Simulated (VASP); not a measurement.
Write the native input for VASP 6.6.1 that does the following.

| Quantity | Value |
| --- | --- |
| Task | single point |
| Functional | PBE |
| Potentials or basis | VASP PAW PBE potentials, release 64 (Re, La, B) |
| Cutoff | 600 eV |
| k mesh | 7 × 7 × 11 |
| Occupations | methfessel-paxton, width 0.0925 eV |
| Spin | no spin polarisation |
| Dipole correction | no |
| Further INCAR settings | ALGO = Normal; EDIFF = 1e-06; NBANDS = 28 |

The structure of LaRe3B2 lies in POSCAR:

```
LaRe3B2
1.0
    5.6622944308      0.0000000000      0.0000000000
   -2.8311472154      4.9036908208      0.0000000000
    0.0000000000      0.0000000000      3.1263917288
Re La B
3 1 2
Direct
    0.5000000000      0.0000000000      0.5000000000
    0.5000000000      0.5000000000      0.5000000000
    0.0000000000      0.5000000000      0.5000000000
    0.0000000000      0.0000000000      0.0000000000
    0.3333333333      0.6666666667      0.0000000000
    0.6666666667      0.3333333333      0.0000000000
```

One way to write it, as run:

INCAR

```
PREC = Accurate ; ENCUT = 600
EDIFF = 1E-6 ; ISMEAR = 1
SIGMA = 0.0925 ; LREAL = F
LASPH = T ; NELM = 200
ALGO = Normal ; ISIF = 2
LWAVE = F ; LCHARG = F
GGA = PE ; NBANDS = 28
GGA_COMPAT = F ; LMAXMIX = 6
```

KPOINTS

```
Automatic mesh
0
Gamma
  7 7 11
```

Potentials or basis: VASP PAW PBE potentials, release 64 (Re, La, B).

Command:

```bash
$ cat potpaw_PBE.64/Re/POTCAR potpaw_PBE.64/La/POTCAR potpaw_PBE.64/B/POTCAR > POTCAR
$ mpirun -np 1 vasp_std > vasp.out
```

It gave:

The pressure is 0.3 GPa and the band gap on the k mesh is zero (bands 19 and 20 overlap by 0.57 eV).

Caveat: spin-orbit coupling is left out, which moves the levels of the heavy elements.

Run time: 7.1 min on 1 thread of Intel Xeon 8481C, with other jobs on the host, peak memory 0.36 GiB.
